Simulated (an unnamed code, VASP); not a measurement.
## Two plane-wave programs on AlAs

INCAR

```
PREC = Accurate
ENCUT = 400
EDIFF = 1E-8
ISMEAR = -1
SIGMA = 0.05
LREAL = F
LASPH = T
NELM = 120
ALGO = Normal
ISIF = 2
LWAVE = F
LCHARG = F
GGA = PS
LEFG = T
NBANDS = 11
GGA_COMPAT = F
```

File KPOINTS:

```
regular mesh
0
Gamma
  11 11 11
```

File POSCAR:

```
AlAs
1.0
    0.0000000000      2.8304000000      2.7737920000
    2.8304000000      0.0000000000      2.7737920000
    2.8304000000      2.8304000000      0.0000000000
Al As
1 1
Direct
    0.0000000000      0.0000000000      0.0000000000
    0.7500000000      0.7500000000      0.7500000000
```

Input for the unnamed code:

```yaml
crystal:
  lattice:
    - [0.0, 2.8304, 2.773792]
    - [2.8304, 0.0, 2.773792]
    - [2.8304, 2.8304, 0.0]
  atoms:
    - { symbol: Al, position: [0.0, 0.0, 0.0] }
    - { symbol: As, position: [0.75, 0.75, 0.75] }
kpoints:
  mp_grid: { grid: [11, 11, 11] }
scf:
  occupations: { method: fermi_dirac, width: 0.05 }
hamiltonian:
  xc: pbesol
  pseudopotentials: { kind: paw }
output:
  forces: true
  stress: true
  eigenvalues: true
  efg: { contact_densities: true }
```

Change from the starting cell: zz strain of -2 %, PAW files.

Alike in both runs: task electric field gradients; functional PBEsol; k mesh 11 × 11 × 11; occupations fermi-dirac, width 0.05 eV; no spin polarisation.

|  | VASP | unnamed code |
| --- | --- | --- |
| version | VASP 6.6.1 | unnamed code |
| potentials or method | VASP PAW PBE potentials, release 64 (Al, As) | PAW with the unnamed code's default frozen-core files, scalar-relativistic |
| plane-wave cutoff (eV) | 400 | 420 |
| valence electrons in the cell | 8 | 18 |

|  | VASP | unnamed code | unnamed code less VASP |
| --- | --- | --- | --- |
| pressure (GPa) | 2.4 | 2.1 | -0.29 |
| traceless stress, the component that is largest in VASP (GPa) | 0.67 | 0.67 | +0.005 |
| size of Vzz on the site where it differs most (V/Å²) | 4.8 | 5.1 | +0.35 |

VASP's potentials were made for PBE, not for PBEsol. VASP's potentials hold 8 valence electrons a cell and the unnamed code's 18, so a difference there can come from the potentials and not from the codes.

Cost of the runs:

- unnamed code: 6 s of wall time on 1 thread of an Intel Xeon Platinum 8488C (Sapphire Rapids), started by `dft run input.yaml --threads 1 --pin off --max-ram 3072MiB --backend cpu --events-out ev --progress --plain --runs-dir out`.

Each run was timed once on a shared host, so it is rough. A run may also have computed things that aren't shown. The unnamed code was a development build. These times show the scale of the cost.
